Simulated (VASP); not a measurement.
**NaF: single point with PBE**

NaF:

```
CELL_PARAMETERS angstrom
0.00000 2.32472 2.32472
2.32472 0.00000 2.32472
2.32472 2.32472 0.00000
ATOMIC_POSITIONS crystal
Na 0.00000 0.00000 0.00000
F 0.52500 0.50000 0.48500
```

```json
{
 "Program": "VASP 6.6.1",
 "Task": "single point",
 "Functional": "PBE",
 "Potentials or basis": "VASP PAW PBE potentials, release 64 (Na_pv, F)",
 "Cutoff": "600 eV",
 "k mesh": "1 × 1 × 1, shifted",
 "Occupations": "gaussian, width 0.01 eV",
 "Spin": "no spin polarisation"
}
```

| Quantity | Value |
| --- | --- |
| Pressure | -2.4 GPa |
| Largest force | 0.227 eV/Å |
| Band gap on the k mesh | 11.00 eV |

Forces on the atoms (eV/Å):
```
Na  -0.109  0.073  0.185
F    0.109 -0.073 -0.185
```

Stress tensor (GPa, compression positive):
```
-2.49  0.02  0.05
 0.02 -2.55 -0.03
 0.05 -0.03 -2.28
```

Levels at points of the mesh, in eV from the valence-band top:
```csv
k point,band 3,band 4,band 5,band 6,band 7,band 8,band 9,band 10,band 11,band 12
"(0.50, 0.50, 0.50)",-18.90,-18.02,-1.31,0.00,0.00,11.00,12.65,20.23,20.25,23.09
"(0.50, 0.00, 0.00)",-18.90,-18.03,-1.31,0.00,0.00,11.01,12.65,20.25,20.26,23.07
"(0.00, 0.00, 0.50)",-18.90,-18.03,-1.31,0.00,0.00,11.00,12.65,20.23,20.25,23.09
"(0.00, 0.50, 0.00)",-18.90,-18.02,-1.31,0.00,0.00,11.00,12.65,20.23,20.24,23.10
```

Run time: 6.5 s on 1 thread of Intel Xeon 8259CL, with other jobs on the host, peak memory 0.14 GiB.

Caveat: the k points lie up to 2.34 Å⁻¹ apart; an empty level that is flat over the whole mesh marks a ghost state of the potentials, not a band; a shifted mesh leaves out Γ, where band edges can lie. A k mesh can miss the band edges.
